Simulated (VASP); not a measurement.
# ZnO (P6_3mc) in VASP: notebook, part 2 of 2

VASP 6.6.1. The steps go on from the part before.

**3. Single point, PBE**

Input file INCAR:

```
SYSTEM = ZnO
PREC     = Accurate       ! precision mode
ENCUT    = 520            ! plane-wave cutoff, eV
EDIFF    = 1E-7           ! SCF threshold, eV
ISMEAR   = 0              ! smearing method
SIGMA    = 0.01           ! smearing width, eV
LREAL    = Auto         
LASPH    = .TRUE.         ! aspherical terms in the spheres
NELM     = 60             ! most SCF steps
ALGO     = Normal         ! electronic algorithm
ISIF     = 2              ! what is computed and relaxed
LWAVE    = .FALSE.        ! write WAVECAR
LCHARG   = .TRUE.         ! write CHGCAR
GGA      = PE             ! functional
LELF     = .TRUE.         ! ELF
LVHAR    = .TRUE.       
NBANDS   = 246            ! bands
LUSENCCL = .FALSE.
```

Input file KPOINTS:

```
regular mesh
0
G
  3 3 3
  0 0 0
```

Input file POSCAR:

```
ZnO
1.0
   -3.2793907795     -5.6800714478      5.2932331742
    6.5587815588     -0.0000000001      5.2932331742
   -3.2793907794      5.6800714478      5.2932331742
Zn O
24 24
Direct
    0.6668681372      0.5002014705      0.3335348039
    0.5002014705      0.3335348039      0.6668681372
    0.8335348039      0.6668681372      0.0002014705
    0.5002014705      0.8335348039      0.1668681372
    0.8335348039      0.1668681372      0.5002014705
    0.0002014705      0.3335348039      0.1668681372
    0.3335348039      0.6668681372      0.5002014705
    0.6668681372      0.0002014705      0.8335348039
    0.1668681372      0.5002014705      0.8335348039
    0.1668681372      0.0002014705      0.3335348039
    0.0002014705      0.8335348039      0.6668681372
    0.3335348039      0.1668681372      0.0002014705
    0.5002014705      0.1668681372      0.3335348039
    0.3335348039      0.0002014705      0.6668681372
    0.6668681372      0.3335348039      0.0002014705
    0.3335348039      0.5002014705      0.1668681372
    0.6668681372      0.8335348039      0.5002014705
    0.8335348039      0.0002014705      0.1668681372
    0.1668681372      0.3335348039      0.5002014705
    0.5002014705      0.6668681372      0.8335348039
    0.0002014705      0.1668681372      0.8335348039
    0.0002014705      0.6668681372      0.3335348039
    0.8335348039      0.5002014705      0.6668681372
    0.1668681372      0.8335348039      0.0002014705
    0.7932351961      0.6265685295      0.4599018628
    0.6265685295      0.4599018628      0.7932351961
    0.9599018628      0.7932351961      0.1265685295
    0.6265685295      0.9599018628      0.2932351961
    0.9599018628      0.2932351961      0.6265685295
    0.1265685295      0.4599018628      0.2932351961
    0.4599018628      0.7932351961      0.6265685295
    0.7932351961      0.1265685295      0.9599018628
    0.2932351961      0.6265685295      0.9599018628
    0.2932351961      0.1265685295      0.4599018628
    0.1265685295      0.9599018628      0.7932351961
    0.4599018628      0.2932351961      0.1265685295
    0.6265685295      0.2932351961      0.4599018628
    0.4599018628      0.1265685295      0.7932351961
    0.7932351961      0.4599018628      0.1265685295
    0.4599018628      0.6265685295      0.2932351961
    0.7932351961      0.9599018628      0.6265685295
    0.9599018628      0.1265685295      0.2932351961
    0.2932351961      0.4599018628      0.6265685295
    0.6265685295      0.7932351961      0.9599018628
    0.1265685295      0.2932351961      0.9599018628
    0.1265685295      0.7932351961      0.4599018628
    0.9599018628      0.6265685295      0.7932351961
    0.2932351961      0.9599018628      0.1265685295
```

Potentials or basis: VASP PAW PBE potentials, release 64 (Zn, O).

Launch:

```sh
> cat potpaw_PBE.64/Zn/POTCAR potpaw_PBE.64/O/POTCAR > POTCAR
> mpirun -np 1 vasp_std > vasp.out
```

OUTCAR:

```text
SYSTEM = ZnO
   PREC = Accurate
   ENCUT = 520
   EDIFF = 1E-7
   ISMEAR = 0
   LREAL = Auto
   LASPH = .TRUE.
   NELM = 60
   ISIF = 2
   GGA = PE

 ion  position               nearest neighbor table
   1  0.667  0.500  0.334-  39 2.00  37 2.00  40 2.00  25 2.01
   2  0.500  0.334  0.667-  38 2.00  43 2.00  37 2.00  26 2.01
   3  0.834  0.667  0.000-  47 2.00  44 2.00  39 2.00  27 2.01
   4  0.500  0.834  0.167-  40 2.00  48 2.00  44 2.00  28 2.01
   5  0.834  0.167  0.500-  42 2.00  37 2.00  41 2.00  29 2.01
   6  0.000  0.334  0.167-  42 2.00  39 2.00  45 2.00  30 2.01
[... 40 lines left out ...]
  47  0.960  0.627  0.793-   3 2.00  11 2.00   9 2.00  23 2.01
  48  0.293  0.960  0.127-  10 2.00   4 2.00  12 2.00  24 2.01

[... 1594 lines left out ...]
  in kB        9.2074555      9.2074555      8.8858990     -0.0000000     -0.0000000     -0.0000000
  external PRESSURE =       9.1002700 kB  Pullay stress =       0.0000000 kB

 VOLUME and BASIS-vectors are now :
 -----------------------------------------------------------------------------
  energy-cutoff  :      520.00
  volume of cell :      591.59
      direct lattice vectors                 reciprocal lattice vectors
    -3.279390779 -5.680071448  5.293233174    -0.050822448 -0.088027062  0.062973484
     6.558781559 -0.000000000  5.293233174     0.101644896 -0.000000000  0.062973484
    -3.279390779  5.680071448  5.293233174    -0.050822448  0.088027062  0.062973484

 POSITION                                       TOTAL-FORCE (eV/Angst)
 -----------------------------------------------------------------------------------
     -0.00000     -1.89336      7.94305        -0.000000     -0.000000      0.001383
     -1.63970      0.94668      7.94305        -0.000000     -0.000000      0.001383
      1.63970     -4.73339      7.94305        -0.000000     -0.000000      0.001383
      3.27939     -1.89336      7.94305        -0.000000     -0.000000      0.001383
     -3.27939     -1.89336      7.94305        -0.000000     -0.000000      0.001383
      1.63970      0.94668      2.64982        -0.000000     -0.000000      0.001383
[... 40 lines left out ...]
     -1.63970     -0.94668     12.59634         0.000000      0.000000     -0.001383
      4.91909     -0.94668      7.30310         0.000000      0.000000     -0.001383
 -----------------------------------------------------------------------------------
    total drift:                                0.000002     -0.000004     -0.010958

  FREE ENERGIE OF THE ION-ELECTRON SYSTEM (eV)
  ---------------------------------------------------
  free  energy   TOTEN  =      -214.3464433433 eV

  energy  without entropy=     -214.3464433433  energy(sigma->0) =     -214.34644334
```

stdout:

```text
Offloading initialized ...    1 GPUs detected
 POSCAR found type information on POSCAR ZnO
 POSCAR found :  2 types and      48 ions
 scaLAPACK will be used selectively (only on CPU)
 LDA part: xc-table for (Slater+PW92), standard interpolation
 POSCAR, INCAR and KPOINTS ok, starting setup
 FFT: planning ... GRIDC
 FFT: planning ... GRID_SOFT
 FFT: planning ... GRID
 WAVECAR not read
 entering main loop
```

Wall time 3.1 min (1 × NVIDIA H100 80GB with 1 thread of AMD EPYC 7R13 (Zen 3), shared host); peak memory 1.8 GiB.

What came out:

```yaml
Free_energy: -214.3464 eV
Pressure: 0.9 GPa
Band_gap_on_the_k_mesh: 0.73 eV
```

Caveat: semilocal functionals underestimate gaps, and a narrow one can read as zero.
